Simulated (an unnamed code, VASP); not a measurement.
**One calculation of WF3, two programs**

```
W F
1.0
     3.40107    0.00000    0.00000
     0.00000    3.40107    0.00000
     0.00000    0.00000    3.40107
W F
1 3
Direct
  0.00000 0.00000 0.00000
  0.50000 0.00000 0.50000
  0.00000 0.50000 0.50000
  0.50000 0.50000 0.00000
```

Change from the starting cell: species swapped into the PrSn3 type (Pm-3m, No. 221).

Alike in both runs: functional PBE; k mesh 5 × 5 × 5; occupations gaussian, width 0.2 eV; no spin polarisation.

The unnamed code relaxed the structure, and its values are those at the end. VASP's run is a single point on that final structure, the one shown.

|  | VASP | unnamed code |
| --- | --- | --- |
| version | VASP 6.6.1 | unnamed code |
| potentials or method | VASP PAW PBE potentials, release 64 (W_sv, F) | scalar-relativistic, plane waves, PAW |
| plane-wave cutoff (eV) | 600 | 420 |
| valence electrons in the cell | 35 | 35 |

|  | VASP | unnamed code | unnamed code less VASP |
| --- | --- | --- | --- |
| gap on the k mesh at the Fermi level (eV) | none | none | - |
| pressure (GPa) | 0.2 | 0.0 | -0.18 |

A gap of «none» marks a metal or a gap that the smearing closes.

The k mesh is coarse, so the values compare programs but aren't converged. Spin-orbit coupling is off throughout.

How long it took:

- unnamed code: 3.9 s of wall time on 1 thread of an Intel Xeon 6975P-C (Granite Rapids), started by `dft run input.yaml --threads 1 --pin off --max-ram 2560MiB --backend cpu --events-out ev --progress --plain --runs-dir out`.

Each run was timed once on a host shared with other jobs, which can slow it. The unnamed code's time covers its whole relaxation, of 7 steps. The unnamed code was a development build. These times show the scale of the cost.
